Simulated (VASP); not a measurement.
# TePtSe3: relaxation of cell and atoms with PBE

The system is TePtSe3.

```
Te Pt Se
1.0
     3.61206    2.08542    2.87175
    -3.61206    2.08542    2.87175
     0.00000   -4.17084    2.87175
Te Pt Se
1 1 3
Direct
  0.50000 0.50000 0.50000
  0.00000 0.00000 0.00000
  0.07803 0.50000 0.92197
  0.92197 0.07803 0.50000
  0.50000 0.92197 0.07803
```

The cell was generated, and may not be a known phase.

```json
{
 "Program": "VASP 6.6.1",
 "Task": "relaxation of cell and atoms",
 "Functional": "PBE",
 "Potentials or basis": "VASP PAW PBE potentials, release 64 (Te, Pt, Se)",
 "Cutoff": "600 eV",
 "k mesh": "6 × 6 × 6",
 "Occupations": "gaussian, width 0.1 eV",
 "Spin": "no spin polarisation",
 "Dipole correction": "no",
 "Further INCAR settings": "ALGO = Normal; EDIFF = 1e-07; IBRION = 2; EDIFFG = -0.01; NSW = 100; ISIF = 3"
}
```

| Item | Value |
| --- | --- |
| Relaxed volume | 25.20 Å³/atom |
| Relaxed cell | a = 5.083 Å, b = 5.083 Å, c = 5.083 Å, α = 80.00°, β = 80.00°, γ = 80.00° |
| Space group after relaxing (to 0.1 Å) | R32 (No. 155) |
| Energy gained by relaxing | 81.1 meV/atom |
| Ionic steps | 17 |
| Pressure after relaxing | 0.0 GPa |
| Largest force after relaxing | 0.009 eV/Å |
| Band gap on the k mesh | zero (bands 17 and 18 overlap by 1.22 eV) |

Forces in eV/Å, atoms in the order of the input:
```
Te   0.000  0.000  0.000
Pt   0.000  0.000  0.000
Se  -0.004 -0.008  0.000
Se   0.009  0.000  0.000
Se  -0.004  0.008  0.000
```

The path:
| step | energy change (eV) | largest force (eV/Å) | pressure (GPa) | volume (Å³) |
| --- | --- | --- | --- | --- |
| 1 | 0.0000 | 0.2991 | -3.20 | 129.79 |
| 2 | -0.1244 | 0.2260 | 2.26 | 120.25 |
| 3 | -0.1287 | 0.2400 | 1.31 | 121.62 |
| 4 | -0.2036 | 0.2218 | 1.06 | 122.26 |
| 5 | -0.3409 | 0.0087 | 1.02 | 123.59 |
| 6 | 0.0991 | 1.4515 | 4.82 | 123.69 |
| 7 | -0.3590 | 0.0726 | 1.11 | 123.78 |
| 8 | -0.3526 | 0.4676 | 1.87 | 124.04 |
| 9 | -0.3709 | 0.2018 | 1.34 | 123.93 |
| 10 | -0.3683 | 0.3427 | 1.60 | 124.01 |
| 11 | -0.3175 | 0.0852 | -3.22 | 133.72 |
| 12 | -0.3864 | 0.2506 | -0.24 | 127.21 |
| 13 | -0.3995 | 0.1230 | -0.17 | 126.63 |
| 14 | -0.4040 | 0.0024 | -0.07 | 126.04 |
| 15 | -0.4051 | 0.0144 | 0.24 | 125.56 |
| 16 | -0.4051 | 0.0144 | 0.24 | 125.56 |
| 17 | -0.4057 | 0.0088 | 0.03 | 125.98 |

Final structure:
```
Te Pt Se
1.0
     3.26731    1.88638    3.40664
    -3.26731    1.88638    3.40664
     0.00000   -3.77277    3.40664
Te Pt Se
1 1 3
Direct
  0.50000 0.50000 0.50000
  0.00000 0.00000 0.00000
  0.08460 0.50000 0.91540
  0.91540 0.08460 0.50000
  0.50000 0.91540 0.08460
```

Levels at points of the mesh, in eV from the Fermi level:
```
           k point  band 13  band 14  band 15  band 16  band 17  band 18  band 19  band 20  band 21
(0.00, 0.00, 0.00)    -1.65    -1.65    -1.16    -1.08    -1.03    -0.33    -0.33     1.70     2.45
(0.50, 0.00, 0.00)    -2.12    -1.98    -1.52    -1.14    -0.68    -0.43    -0.05     1.65     2.08
(0.50, 0.50, 0.00)    -2.05    -1.61    -1.18    -0.54    -0.33     0.34     1.46     2.23     2.79
(0.50, 0.50, 0.50)    -1.98    -0.20     0.00     0.00     0.72     1.63     1.63     2.92     2.92
```

Run time: 8.2 min on 1 thread of AMD EPYC 9R45 96-Core Processor (Zen 5), with other jobs on the host, peak memory 0.31 GiB.

Caveat: spin-orbit coupling is left out, which moves the levels of the heavy elements.
